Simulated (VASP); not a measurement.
# LaLu2N3 (P4mm) in VASP: single point with PBE

Aim: the single point of LaLu2N3 with PBE.

All numbers are computed with VASP 6.6.1; they aren't measurements. Logs are shortened: lines on timing, memory, paths and dates and some standing lists are left out, and cuts for length are marked.

## (1) The cell of the first run

The structure is tetragonal, space group P4mm (No. 99). The conventional cell has a = 4.565 Å, b = 4.565 Å, c = 6.089 Å, α = 90.00°, β = 90.00°, γ = 90.00°. Within 3.0 Å of La (site symmetry 4mm) lie 2 N at 2.30 to 2.32 Å. Within 3.0 Å of Lu (site symmetry 2mm) lie 6 N at 2.28 to 2.40 Å. Within 2.0 Å of N (site symmetry 4mm) lie 1 N at 1.47 Å. Within 2.0 Å of N (site symmetry 4mm) lie 1 N at 1.47 Å. Within 3.0 Å of N (site symmetry 4mm) lie 4 Lu at 2.28 Å.

The cell was generated, and may not be a known phase.

## (2) Single point, PBE

The input, INCAR:

```
PREC = Accurate
ENCUT = 600
EDIFF = 1E-6
ISMEAR = 0
SIGMA = 0.15
LREAL = False
LASPH = True
NELM = 200
ALGO = Normal
ISIF = 2
LWAVE = False
LCHARG = True
GGA = PE
LELF = True
LVHAR = True
NBANDS = 47
GGA_COMPAT = False
LMAXMIX = 6
```

The input, KPOINTS:

```
Automatic mesh
0
Gamma
  3 3 3
```

The input, POSCAR:

```
LaLu2N3
1.0
    4.5652712770      0.0000000000      0.0000000000
    0.0000000000      4.5652712770      0.0000000000
    0.0000000000      0.0000000000      6.0891935602
La Lu N
1 2 3
Direct
    0.5000000000      0.5000000000      1.1413347057
    0.5000000000      0.0000000000      0.6430456159
    0.0000000000      0.5000000000      0.6430456159
    0.5000000000      0.5000000000      0.5197207261
    0.5000000000      0.5000000000      0.7611430904
    0.0000000000      0.0000000000     -0.3468989840
```

Potentials or basis: VASP PAW PBE potentials, release 64 (La, Lu, N).

Run with:

```
> cat potpaw_PBE.64/La/POTCAR potpaw_PBE.64/Lu/POTCAR potpaw_PBE.64/N/POTCAR > POTCAR
> mpirun -np 1 vasp_std > vasp.out
```

OUTCAR:

```text
PREC = Accurate
   ENCUT = 600
   EDIFF = 1E-6
   ISMEAR = 0
   LREAL = False
   LASPH = True
   NELM = 200
   ISIF = 2
   GGA = PE

 ion  position               nearest neighbor table
   1  0.500  0.500  0.141-   4 2.30   5 2.32
   2  0.500  0.000  0.643-   6 2.28   6 2.28   5 2.39   5 2.39   4 2.40   4 2.40   3 3.23   3 3.23
                             3 3.23   3 3.23
   3  0.000  0.500  0.643-   6 2.28   6 2.28   5 2.39   5 2.39   4 2.40   4 2.40   2 3.23   2 3.23
                             2 3.23   2 3.23
   4  0.500  0.500  0.520-   5 1.47   1 2.30   3 2.40   2 2.40   2 2.40   3 2.40
   5  0.500  0.500  0.761-   4 1.47   1 2.32   3 2.39   2 2.39   2 2.39   3 2.39
   6  0.000  0.000  0.653-   2 2.28   3 2.28   3 2.28   2 2.28

  LATTYP: Found a simple tetragonal cell.
 ALAT       =     4.5652712770
 C/A-ratio  =     1.3338076076

  Lattice vectors:

 A1 = (   4.5652712770,   0.0000000000,   0.0000000000)
 A2 = (   0.0000000000,   4.5652712770,   0.0000000000)
 A3 = (   0.0000000000,   0.0000000000,   6.0891935602)

Analysis of symmetry for initial positions (statically):
=====================================================================
 Subroutine PRICEL returns:
 Original cell was already a primitive cell.

 Routine SETGRP: Setting up the symmetry group for a
 simple tetragonal supercell.

 Subroutine GETGRP returns: Found  8 space group operations
 (whereof  8 operations were pure point group operations)
 out of a pool of 16 trial point group operations.

The static configuration has the point symmetry C_4v.

Analysis of symmetry for dynamics (positions and initial velocities):
=====================================================================
 Subroutine PRICEL returns:
 Original cell was already a primitive cell.

 Routine SETGRP: Setting up the symmetry group for a
 simple tetragonal supercell.

 Subroutine GETGRP returns: Found  8 space group operations
 (whereof  8 operations were pure point group operations)
 out of a pool of 16 trial point group operations.

The dynamic configuration has the point symmetry C_4v.

 Subroutine INISYM returns: Found  8 space group operations
 (whereof  8 operations are pure point group operations),
 and found     1 'primitive' translations

----------------------------------------------------------------------------------------

                                     Primitive cell

  volume of cell :     126.9092

  direct lattice vectors                    reciprocal lattice vectors
     4.565271277  0.000000000  0.000000000     0.219045034  0.000000000  0.000000000
     0.000000000  4.565271277  0.000000000     0.000000000  0.219045034  0.000000000
     0.000000000  0.000000000  6.089193560     0.000000000  0.000000000  0.164225359

  length of vectors
     4.565271277  4.565271277  6.089193560     0.219045034  0.219045034  0.164225359

  position of ions in fractional coordinates (direct lattice)
     0.500000000  0.500000000  0.141334706
     0.500000000  0.000000000  0.643045616
     0.000000000  0.500000000  0.643045616
     0.500000000  0.500000000  0.519720726
     0.500000000  0.500000000  0.761143090
     0.000000000  0.000000000  0.653101016

  ion indices of the primitive-cell ions
   primitive index   ion index
                 1           1
                 2           2
                 3           3
                 4           4
                 5           5
                 6           6

----------------------------------------------------------------------------------------

 KPOINTS: Automatic mesh

Automatic generation of k-mesh.
 Grid dimensions read from file:
 generate k-points for:    3    3    3

 Generating k-lattice:

  Cartesian coordinates                     Fractional coordinates (reciprocal lattice)
     0.073015011  0.000000000  0.000000000     0.333333333  0.000000000  0.000000000
     0.000000000  0.073015011  0.000000000     0.000000000  0.333333333  0.000000000
     0.000000000  0.000000000  0.054741786     0.000000000  0.000000000  0.333333333

  Length of vectors
     0.073015011  0.073015011  0.054741786

  Shift w.r.t. Gamma in fractional coordinates (k-lattice)
     0.000000000  0.000000000  0.000000000

 Subroutine IBZKPT returns following result:
 ===========================================

 Found      6 irreducible k-points:

 Following reciprocal coordinates:
            Coordinates               Weight
  0.000000  0.000000  0.000000      1.000000
  0.333333  0.000000  0.000000      4.000000
  0.333333  0.333333  0.000000      4.000000
  0.000000  0.000000  0.333333      2.000000
  0.333333  0.000000  0.333333      8.000000
  0.333333  0.333333  0.333333      8.000000
   k-points           NKPTS =      6   k-points in BZ     NKDIM =      6   number of bands    NBANDS=     47
   number of dos      NEDOS =    301   number of ions     NIONS =      6
   total plane-waves  NPLWV =  64800
   dimension x,y,z NGX =    36 NGY =   36 NGZ =   50
   dimension x,y,z NGXF=    72 NGYF=   72 NGZF=  100
   ions per type =               1   2   3
   NGX,Y,Z   is equivalent  to a cutoff of  13.11, 13.11, 13.65 a.u.
   NGXF,Y,Z  is equivalent  to a cutoff of  26.22, 26.22, 27.30 a.u.
 SYSTEM =  unknown system
   PREC   = accura    normal or accurate (medium, high low for compatibility)
   ISTART =      0    job   : 0-new  1-cont  2-samecut
   ICHARG =      2    charge: 1-file 2-atom 10-const
   ISPIN  =      1    spin polarized calculation?
   LNONCOLLINEAR =      F non collinear calculations
   LSORBIT =      F    spin-orbit coupling
   LASPH  =      T    aspherical Exc in radial PAW
   ENCUT  =  600.0 eV  44.10 Ry    6.64 a.u.   9.12  9.12 12.16*2*pi/ulx,y,z
   NELM   =    200;   NELMIN=  2; NELMDL= -5     # of ELM steps
   EDIFF  = 0.1E-05   stopping-criterion for ELM
   LREAL  =      F    real-space projection
   EDIFFG = 0.1E-04   stopping-criterion for IOM
   NSW    =      0    number of steps for IOM
   IBRION =     -1    ionic relax: 0-MD 1-quasi-New 2-CG
   NFREE  =      0    steps in history (QN), initial steepest desc. (CG)
   ISIF   =      2    stress and relaxation
   ISYM   =      2    0-nonsym 1-usesym 2-fastsym
   POTIM  = 0.5000    time-step for ionic-motion
   TEBEG  =    0.0;   TEEND  =   0.0 temperature during run
   PSTRESS=    0.0 pullay stress
   NELECT =      76.0000    total number of electrons
   NUPDOWN=      -1.0000    fix difference up-down
   EMIN   =  10.00;   EMAX   =-10.00  energy-range for DOS
   EFERMI =   0.00;   METHOD = LEGACY
   ISMEAR =     0;   SIGMA  =   0.15  broadening in eV -4-tet -1-fermi 0-gaus
   EFERMI_NEDOS =   21; number of points for ismear=-14 and -15
   IALGO  =     38    algorithm
   IMIX   =      4    mixing-type and parameters
     AMIX     =   0.40;   BMIX     =  1.00
     AMIX_MAG =   1.60;   BMIX_MAG =  1.00
  volume/ion in A,a.u.               =      21.15       142.74
  Fermi-wavevector in a.u.,A,eV,Ry     =   1.379902  2.607637 25.907271  1.904131
  Thomas-Fermi vector in A             =   2.504829
   LORBIT       =      0    0 simple, 1 ext, 2 COOP (PROOUT), +10 PAW based schemes
   GGA     = PE    functional components
   LHFCALC =     F    Hartree Fock is set to
   AEXX    =    0.0000 exact exchange contribution
   IVDW    =     0    specifies the selected vdW correction
   LEPSILON=     F    determine dielectric tensor
   LRPA    =     F    only Hartree local field effects (RPA)
 non-spin polarized calculation
 Gauss-broadening in eV      SIGMA  =   0.15
  energy-cutoff  :      600.00
  volume of cell :      126.91
 maximum number of plane-waves:      4251
   NGX = 19   NGY = 19   NGZ = 25

 number of electron      76.0000020 magnetization

 Free energy of the ion-electron system (eV)
  ---------------------------------------------------
  ext. energy  EPLUGINS =         0.00000000
  ---------------------------------------------------
  free energy    TOTEN  =       -43.89835895 eV

  energy without entropy =      -43.85533311  energy(sigma->0) =      -43.87684603

 E-fermi :   4.0231     XC(G=0):  -9.7619

 val. band max:        3.9721936331   @ k =   0.3333   0.0000   0.0000
 cond. band min:       4.0942965022   @ k =   0.0000   0.0000   0.0000
 fundamental gap:      0.1221028690
 Fermi energy:         4.0230654146

 k-point     1 :       0.0000    0.0000    0.0000
  band No.  band energies     occupation
      1     -51.7214      2.00000
      2     -51.6678      2.00000
      3     -29.0865      2.00000
      4     -22.7403      2.00000
      5     -22.7403      2.00000
      6     -22.6556      2.00000
[... 39 lines left out ...]
     46       6.0004      0.00000
     47       6.0004      0.00000

 k-point     2 :       0.3333    0.0000    0.0000
  band No.  band energies     occupation
      1     -51.7078      2.00000
      2     -51.6810      2.00000
      3     -29.0829      2.00000
      4     -22.7690      2.00000
      5     -22.6528      2.00000
      6     -22.6179      2.00000
[... 39 lines left out ...]
     46       5.9417      0.00000
     47       6.0385      0.00000

 k-point     3 :       0.3333    0.3333    0.0000
  band No.  band energies     occupation
      1     -51.7008      2.00000
      2     -51.6874      2.00000
      3     -29.0793      2.00000
      4     -23.0888      2.00000
      5     -22.5972      2.00000
      6     -22.5818      2.00000
[... 39 lines left out ...]
     46       5.8760      0.00000
     47       5.8858      0.00000

 k-point     4 :       0.0000    0.0000    0.3333
  band No.  band energies     occupation
      1     -51.7214      2.00000
      2     -51.6678      2.00000
      3     -29.0865      2.00000
      4     -22.7401      2.00000
      5     -22.7401      2.00000
      6     -22.6512      2.00000
[... 39 lines left out ...]
     46       6.0677      0.00000
     47       6.0677      0.00000

 k-point     5 :       0.3333    0.0000    0.3333
  band No.  band energies     occupation
      1     -51.7078      2.00000
      2     -51.6810      2.00000
      3     -29.0824      2.00000
      4     -22.7723      2.00000
      5     -22.6527      2.00000
      6     -22.6155      2.00000
[... 39 lines left out ...]
     46       5.9101      0.00000
     47       6.0800      0.00000

 k-point     6 :       0.3333    0.3333    0.3333
  band No.  band energies     occupation
      1     -51.7008      2.00000
      2     -51.6875      2.00000
      3     -29.0784      2.00000
      4     -23.0947      2.00000
      5     -22.5965      2.00000
      6     -22.5819      2.00000
[... 39 lines left out ...]
     46       5.8713      0.00000
     47       5.9730      0.00000

------------------------ aborting loop because EDIFF is reached ----------------------------------------

  FORCE on cell =-STRESS in cart. coord.  units (eV):
  Direction    XX          YY          ZZ          XY          YZ          ZX
  --------------------------------------------------------------------------------------
  -------------------------------------------------------------------------------------
  Total        0.4587464      0.4587464      0.5035551      0.0000000      0.0000000      0.0000000
  in kB        5.7914897      5.7914897      6.3571820      0.0000000      0.0000000      0.0000000
  external PRESSURE =       5.9800538 kB  Pullay stress =       0.0000000 kB

 VOLUME and BASIS-vectors are now :
 -----------------------------------------------------------------------------
  energy-cutoff  :      600.00
  volume of cell :      126.91
      direct lattice vectors                 reciprocal lattice vectors
     4.565271277  0.000000000  0.000000000     0.219045034  0.000000000  0.000000000
     0.000000000  4.565271277  0.000000000     0.000000000  0.219045034  0.000000000
     0.000000000  0.000000000  6.089193560     0.000000000  0.000000000  0.164225359

 POSITION                                       TOTAL-FORCE (eV/Angst)
 -----------------------------------------------------------------------------------
      2.28264      2.28264      0.86061        -0.000000     -0.000000      0.006249
      2.28264      0.00000      3.91563         0.000000      0.000000      0.001158
      0.00000      2.28264      3.91563         0.000000      0.000000      0.001158
      2.28264      2.28264      3.16468         0.000000      0.000000     -0.074536
      2.28264      2.28264      4.63475         0.000000      0.000000      0.069548
      0.00000      0.00000      3.97686         0.000000      0.000000     -0.003576
 -----------------------------------------------------------------------------------
    total drift:                                0.000000      0.000000     -0.000132

  FREE ENERGIE OF THE ION-ELECTRON SYSTEM (eV)
  ---------------------------------------------------
  free  energy   TOTEN  =       -43.8983589457 eV

  energy  without entropy=      -43.8553331081  energy(sigma->0) =      -43.87684603
```

Wall time 94 s (1 thread of Intel Xeon 8481C, shared host); peak memory 0.28 GiB.

Results:

- Free energy: -43.8984 eV
- Pressure: 0.6 GPa
- Largest force: 0.075 eV/Å
- Band gap on the k mesh: zero (bands 38 and 39 overlap by 0.63 eV)

Forces on the atoms (eV/Å):
```
La   0.000  0.000  0.006
Lu   0.000  0.000  0.001
Lu   0.000  0.000  0.001
N    0.000  0.000 -0.075
N    0.000  0.000  0.070
N    0.000  0.000 -0.004
```

Levels at points of the mesh, in eV from the Fermi level:
| k point | band 34 | band 35 | band 36 | band 37 | band 38 | band 39 | band 40 | band 41 | band 42 | band 43 |
| --- | --- | --- | --- | --- | --- | --- | --- | --- | --- | --- |
| (0.00, 0.00, 0.00) | -3.31 | -2.07 | -1.44 | -0.71 | -0.71 | -0.54 | 0.07 | 1.64 | 1.68 | 1.68 |

Caveat: the k points lie up to 0.46 Å⁻¹ apart, too coarse for converged energies and pressures of a metal; spin-orbit coupling is left out, which moves the levels of the heavy elements.

The gap in the log of VASP goes by the Fermi energy; the results here count the filled bands.